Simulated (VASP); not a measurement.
# Ti (Pm-3m) in VASP: relaxation of cell and atoms with r2SCAN

Aim: the relaxation of cell and atoms of Ti with r2SCAN.

All numbers are computed with VASP 6.6.1; they aren't measurements. Logs are shortened: lines on timing, memory, paths and dates and some standing lists are left out, and cuts for length are marked.

## 1. The cell of the first run

It takes space group Pm-3m (No. 221, cubic). The conventional cell has a = 2.690 Å, b = 2.690 Å, c = 2.690 Å, α = 90.00°, β = 90.00°, γ = 90.00°. Ti (site symmetry m-3m) has 6 Ti at 2.69 Å within 3.5 Å.

This isn't the form of Ti at room conditions, which is hcp.

## 2. Relaxation of cell and atoms, r2SCAN

The input, POSCAR:

```
Ti
1.0
    2.6900000000      0.0000000000      0.0000000000
    0.0000000000      2.6900000000      0.0000000000
    0.0000000000      0.0000000000      2.6900000000
Ti
1
Direct
    0.0000000000      0.0000000000      0.0000000000
```

The input, INCAR.step1:

```
SYSTEM = Ti
PREC = Accurate
ENCUT = 550
ISMEAR = -1
SIGMA = 0.1
LREAL = .FALSE.
LASPH = .TRUE.
NELM = 120
GGA = PE
ALGO = Normal
EDIFF = 1E-5
LWAVE = .TRUE.
LCHARG = .FALSE.
GGA_COMPAT = .FALSE.
IBRION = 2
ISIF = 3
EDIFFG = -0.005
NELMIN = 4
NSW = 100
```

The input, INCAR.step2:

```
SYSTEM = Ti
PREC = Accurate
ENCUT = 550
EDIFF = 1E-7
ISMEAR = -1
SIGMA = 0.1
LREAL = .FALSE.
LASPH = .TRUE.
NELM = 120
ALGO = Normal
ISIF = 3
LWAVE = .FALSE.
LCHARG = .FALSE.
METAGGA = R2SCAN
LMIXTAU = .TRUE.
IBRION = 2
NSW = 50
EDIFFG = -0.02
ISTART = 1
GGA_COMPAT = .FALSE.
NELMIN = 4
```

The input, KPOINTS:

```
regular mesh
0
G
  8 8 8
  0 0 0
```

Potentials or basis: VASP PAW PBE potentials, release 64 (Ti_sv).

Run with:

```bash
cat potpaw_PBE.64/Ti_sv/POTCAR > POTCAR
cp INCAR.step1 INCAR
mpirun -np 1 vasp_std > vasp.out
cp INCAR.step2 INCAR
mpirun -np 1 vasp_std > vasp.out
```

OUTCAR:

```text
SYSTEM = Ti
   PREC = Accurate
   ENCUT = 550
   EDIFF = 1E-7
   ISMEAR = -1
   LREAL = .FALSE.
   LASPH = .TRUE.
   NELM = 120
   ISIF = 3
   METAGGA = R2SCAN
   IBRION = 2
   NSW = 50
   EDIFFG = -0.02
   ISTART = 1
   NELMIN = 4

 ion  position               nearest neighbor table
   1  0.000  0.000  0.000-

  LATTYP: Found a simple cubic cell.
 ALAT       =     2.6900000000

  Lattice vectors:

 A1 = (   2.6900000000,   0.0000000000,   0.0000000000)
 A2 = (   0.0000000000,   2.6900000000,   0.0000000000)
 A3 = (   0.0000000000,   0.0000000000,   2.6900000000)

Analysis of symmetry for initial positions (statically):
=====================================================================
 Subroutine PRICEL returns:
 Original cell was already a primitive cell.

 Routine SETGRP: Setting up the symmetry group for a
 simple cubic supercell.

 Subroutine GETGRP returns: Found 48 space group operations
 (whereof 48 operations were pure point group operations)
 out of a pool of 48 trial point group operations.

The static configuration has the point symmetry O_h .

Analysis of symmetry for dynamics (positions and initial velocities):
=====================================================================
 Subroutine PRICEL returns:
 Original cell was already a primitive cell.

 Routine SETGRP: Setting up the symmetry group for a
 simple cubic supercell.

 Subroutine GETGRP returns: Found 48 space group operations
 (whereof 48 operations were pure point group operations)
 out of a pool of 48 trial point group operations.

The dynamic configuration has the point symmetry O_h .

 Subroutine INISYM returns: Found 48 space group operations
 (whereof 48 operations are pure point group operations),
 and found     1 'primitive' translations

----------------------------------------------------------------------------------------

                                     Primitive cell

  volume of cell :      19.4651

  direct lattice vectors                    reciprocal lattice vectors
     2.690000000  0.000000000  0.000000000     0.371747212  0.000000000  0.000000000
     0.000000000  2.690000000  0.000000000     0.000000000  0.371747212  0.000000000
     0.000000000  0.000000000  2.690000000     0.000000000  0.000000000  0.371747212

  length of vectors
     2.690000000  2.690000000  2.690000000     0.371747212  0.371747212  0.371747212

  position of ions in fractional coordinates (direct lattice)
     0.000000000  0.000000000  0.000000000

  ion indices of the primitive-cell ions
   primitive index   ion index
                 1           1

----------------------------------------------------------------------------------------

 KPOINTS: regular mesh

Automatic generation of k-mesh.
 Grid dimensions read from file:
 generate k-points for:    8    8    8

 Generating k-lattice:

  Cartesian coordinates                     Fractional coordinates (reciprocal lattice)
     0.046468401  0.000000000  0.000000000     0.125000000  0.000000000  0.000000000
     0.000000000  0.046468401  0.000000000     0.000000000  0.125000000  0.000000000
     0.000000000  0.000000000  0.046468401     0.000000000  0.000000000  0.125000000

  Length of vectors
     0.046468401  0.046468401  0.046468401

  Shift w.r.t. Gamma in fractional coordinates (k-lattice)
     0.000000000  0.000000000  0.000000000

 Subroutine IBZKPT returns following result:
 ===========================================

 Found     35 irreducible k-points:

 Following reciprocal coordinates:
            Coordinates               Weight
  0.000000  0.000000  0.000000      1.000000
  0.125000  0.000000  0.000000      6.000000
  0.250000  0.000000  0.000000      6.000000
  0.375000  0.000000  0.000000      6.000000
  0.500000  0.000000  0.000000      3.000000
  0.125000  0.125000  0.000000     12.000000
[... 16 lines left out ...]
  0.375000  0.375000  0.125000     24.000000
  0.500000  0.375000  0.125000     24.000000
 [... further k-points ...]
   k-points           NKPTS =     35   k-points in BZ     NKDIM =     35   number of bands    NBANDS=     10
   number of dos      NEDOS =    301   number of ions     NIONS =      1
   total plane-waves  NPLWV =  13824
   dimension x,y,z NGX =    24 NGY =   24 NGZ =   24
   dimension x,y,z NGXF=    48 NGYF=   48 NGZF=   48
   ions per type =               1
   NGX,Y,Z   is equivalent  to a cutoff of  14.83, 14.83, 14.83 a.u.
   NGXF,Y,Z  is equivalent  to a cutoff of  29.66, 29.66, 29.66 a.u.
 SYSTEM =  Ti
   PREC   = accura    normal or accurate (medium, high low for compatibility)
   ISTART =      1    job   : 0-new  1-cont  2-samecut
   ICHARG =      0    charge: 1-file 2-atom 10-const
   ISPIN  =      1    spin polarized calculation?
   LNONCOLLINEAR =      F non collinear calculations
   LSORBIT =      F    spin-orbit coupling
   LASPH  =      T    aspherical Exc in radial PAW
   ENCUT  =  550.0 eV  40.42 Ry    6.36 a.u.   5.14  5.14  5.14*2*pi/ulx,y,z
   NELM   =    120;   NELMIN=  4; NELMDL=  0     # of ELM steps
   EDIFF  = 0.1E-06   stopping-criterion for ELM
   LREAL  =      F    real-space projection
   EDIFFG = -.2E-01   stopping-criterion for IOM
   NSW    =     50    number of steps for IOM
   IBRION =      2    ionic relax: 0-MD 1-quasi-New 2-CG
   NFREE  =      1    steps in history (QN), initial steepest desc. (CG)
   ISIF   =      3    stress and relaxation
   ISYM   =      2    0-nonsym 1-usesym 2-fastsym
   POTIM  = 0.5000    time-step for ionic-motion
   TEBEG  =    0.0;   TEEND  =   0.0 temperature during run
   PSTRESS=    0.0 pullay stress
   NELECT =      12.0000    total number of electrons
   NUPDOWN=      -1.0000    fix difference up-down
   EMIN   =  10.00;   EMAX   =-10.00  energy-range for DOS
   EFERMI =   0.00;   METHOD = LEGACY
   ISMEAR =    -1;   SIGMA  =   0.10  broadening in eV -4-tet -1-fermi 0-gaus
   EFERMI_NEDOS =   21; number of points for ismear=-14 and -15
   IALGO  =     38    algorithm
   IMIX   =      4    mixing-type and parameters
     AMIX     =   0.40;   BMIX     =  1.00
     AMIX_MAG =   1.60;   BMIX_MAG =  1.00
  volume/ion in A,a.u.               =      19.47       131.36
  Fermi-wavevector in a.u.,A,eV,Ry     =   1.393316  2.632986 26.413392  1.941330
  Thomas-Fermi vector in A             =   2.516974
   LORBIT       =      0    0 simple, 1 ext, 2 COOP (PROOUT), +10 PAW based schemes
   METAGGA = R2SCAN    functional components
   LHFCALC =     F    Hartree Fock is set to
   AEXX    =    0.0000 exact exchange contribution
   IVDW    =     0    specifies the selected vdW correction
   LEPSILON=     F    determine dielectric tensor
   LRPA    =     F    only Hartree local field effects (RPA)
 conjugate gradient relaxation of ions
 non-spin polarized calculation
  energy-cutoff  :      550.00
  volume of cell :       19.47
 maximum number of plane-waves:       587
 NGX is ok and might be reduce to    24

--------------------------------------- Ionic step        1  -------------------------------------------

 number of electron      12.0000000 magnetization

 Free energy of the ion-electron system (eV)
  ---------------------------------------------------
  ext. energy  EPLUGINS =         0.00000000
  ---------------------------------------------------
  free energy    TOTEN  =       -12.05444790 eV

  energy without entropy =      -11.98674192  energy(sigma->0) =      -12.02059491

------------------------ aborting loop because EDIFF is reached ----------------------------------------

  FORCE on cell =-STRESS in cart. coord.  units (eV):
  Direction    XX          YY          ZZ          XY          YZ          ZX
  --------------------------------------------------------------------------------------
  -------------------------------------------------------------------------------------
  Total       -0.5266192     -0.5266192     -0.5266192      0.0000000      0.0000000     -0.0000000
  in kB      -43.3461367    -43.3461367    -43.3461367      0.0000000      0.0000000     -0.0000000
  external PRESSURE =     -43.3461367 kB  Pullay stress =       0.0000000 kB

 VOLUME and BASIS-vectors are now :
 -----------------------------------------------------------------------------
  energy-cutoff  :      550.00
  volume of cell :       19.47
      direct lattice vectors                 reciprocal lattice vectors
     2.690000000  0.000000000  0.000000000     0.371747212  0.000000000  0.000000000
     0.000000000  2.690000000  0.000000000     0.000000000  0.371747212  0.000000000
     0.000000000  0.000000000  2.690000000     0.000000000  0.000000000  0.371747212
[... 36 lines left out ...]
 POSITION                                       TOTAL-FORCE (eV/Angst)
 -----------------------------------------------------------------------------------
      0.00000      0.00000      0.00000        -0.000000      0.000000      0.000000
 -----------------------------------------------------------------------------------
    total drift:                                0.000000      0.000000      0.000000

  FREE ENERGIE OF THE ION-ELECTRON SYSTEM (eV)
  ---------------------------------------------------
  free  energy   TOTEN  =       -12.0679830511 eV

  energy  without entropy=      -12.0021851453  energy(sigma->0) =      -12.03508410

--------------------------------------- Ionic step        3  -------------------------------------------

 number of electron      11.9999997 magnetization

 Free energy of the ion-electron system (eV)
  ---------------------------------------------------
  ext. energy  EPLUGINS =         0.00000000
  ---------------------------------------------------
  free energy    TOTEN  =       -12.06984085 eV

  energy without entropy =      -12.00386016  energy(sigma->0) =      -12.03685051

 E-fermi :   7.5826     XC(G=0): -11.9926

 val. band max:        7.5327898934   @ k =   0.5000   0.1250   0.1250
 cond. band min:       7.6401915335   @ k =   0.3750   0.3750   0.1250
 fundamental gap:      0.1074016401
 Fermi energy:         7.5825967617

 k-point     1 :       0.0000    0.0000    0.0000
  band No.  band energies     occupation
      1     -51.2510      2.00000
      2     -25.9867      2.00000
      3     -25.9867      2.00000
      4     -25.9867      2.00000
      5       1.5215      2.00000
      6       6.2070      2.00000
      7       6.2070      2.00000
      8      11.8916      0.00000
      9      11.8916      0.00000
     10      11.8916      0.00000

 k-point     2 :       0.1250    0.0000    0.0000
  band No.  band energies     occupation
      1     -51.2319      2.00000
      2     -26.1253      2.00000
      3     -25.9752      2.00000
      4     -25.9752      2.00000
      5       1.9363      2.00000
      6       6.3096      1.99999
      7       6.4995      1.99996
      8      11.5595      0.00000
      9      11.5595      0.00000
     10      11.9163      0.00000
[... 274 lines left out ...]
 k-point    24 :       0.5000    0.3750    0.1250
  band No.  band energies     occupation
      1     -50.9938      2.00000
      2     -26.7618      2.00000
      3     -26.6222      2.00000
      4     -25.9667      2.00000
      5       5.2929      2.00000
      6       7.8435      0.13707
      7       9.2308      0.00000
      8       9.4842      0.00000
      9      11.4193      0.00000
     10      13.6586      0.00000

 [... further k-points ...]

------------------------ aborting loop because EDIFF is reached ----------------------------------------

  FORCE on cell =-STRESS in cart. coord.  units (eV):
  Direction    XX          YY          ZZ          XY          YZ          ZX
  --------------------------------------------------------------------------------------
  -------------------------------------------------------------------------------------
  Total        0.0009325      0.0009325      0.0009325     -0.0000000     -0.0000000      0.0000000
  in kB        0.0813177      0.0813177      0.0813177     -0.0000000     -0.0000000      0.0000000
  external PRESSURE =       0.0813177 kB  Pullay stress =       0.0000000 kB

 VOLUME and BASIS-vectors are now :
 -----------------------------------------------------------------------------
  energy-cutoff  :      550.00
  volume of cell :       18.37
      direct lattice vectors                 reciprocal lattice vectors
     2.638713703  0.000000000 -0.000000000     0.378972527 -0.000000000  0.000000000
     0.000000000  2.638713703  0.000000000    -0.000000000  0.378972527 -0.000000000
    -0.000000000  0.000000000  2.638713703     0.000000000 -0.000000000  0.378972527

 POSITION                                       TOTAL-FORCE (eV/Angst)
 -----------------------------------------------------------------------------------
      0.00000      0.00000      0.00000         0.000000     -0.000000      0.000000
 -----------------------------------------------------------------------------------
    total drift:                               -0.000000      0.000000      0.000000

  FREE ENERGIE OF THE ION-ELECTRON SYSTEM (eV)
  ---------------------------------------------------
  free  energy   TOTEN  =       -12.0698408477 eV

  energy  without entropy=      -12.0038601628  energy(sigma->0) =      -12.03685051

 reached required accuracy - stopping structural energy minimisation
```

Run time: 2.8 min. Hardware: 1 thread of Intel Xeon 8481C, shared host; peak memory 0.15 GiB.

Results:

```
Free energy                           : -12.0698 eV
Relaxed volume                        : 18.37 Å³/atom
Relaxed cell                          : a = 2.639 Å, b = 2.639 Å, c = 2.639 Å, α = 90.00°, β = 90.00°, γ = 90.00°
Space group after relaxing (to 0.1 Å) : Pm-3m (No. 221)
Energy gained by relaxing             : 15.4 meV/atom
Ionic steps                           : 3
Pressure after relaxing               : 0.0 GPa
Band gap on the k mesh                : zero (bands 6 and 7 overlap by 2.05 eV)
```

The path:
```tsv
step	energy change (eV)	largest force (eV/Å)	pressure (GPa)	volume (Å³)
1	0.0000	0.0000	-4.33	19.47
2	-0.0135	0.0000	1.65	18.02
3	-0.0154	0.0000	0.01	18.37
```

Final structure:
```xyz
1
Lattice="2.6387 0.0000 0.0000 0.0000 2.6387 0.0000 0.0000 0.0000 2.6387" Properties=species:S:1:pos:R:3 pbc="T T T"
Ti    0.0000    0.0000    0.0000
```

Levels at points of the mesh, in eV from the Fermi level:
```tsv
k point	band 3	band 4	band 5	band 6	band 7	band 8	band 9	band 10
(0.00, 0.00, 0.00)	-33.57	-33.57	-6.06	-1.38	-1.38	4.31	4.31	4.31
(0.50, 0.00, 0.00)	-33.49	-33.49	-1.90	-0.62	-0.46	2.39	2.39	4.48
(0.50, 0.50, 0.00)	-34.34	-33.42	-2.74	-0.10	2.83	2.83	5.22	5.37
(0.50, 0.50, 0.50)	-34.22	-34.22	-1.05	-1.05	-1.05	5.33	5.33	9.25
```

Caveat: the PAW data sets were made with another functional, which shifts forces and pressure a little.

The gap in the log of VASP goes by the Fermi energy; the results here count the filled bands.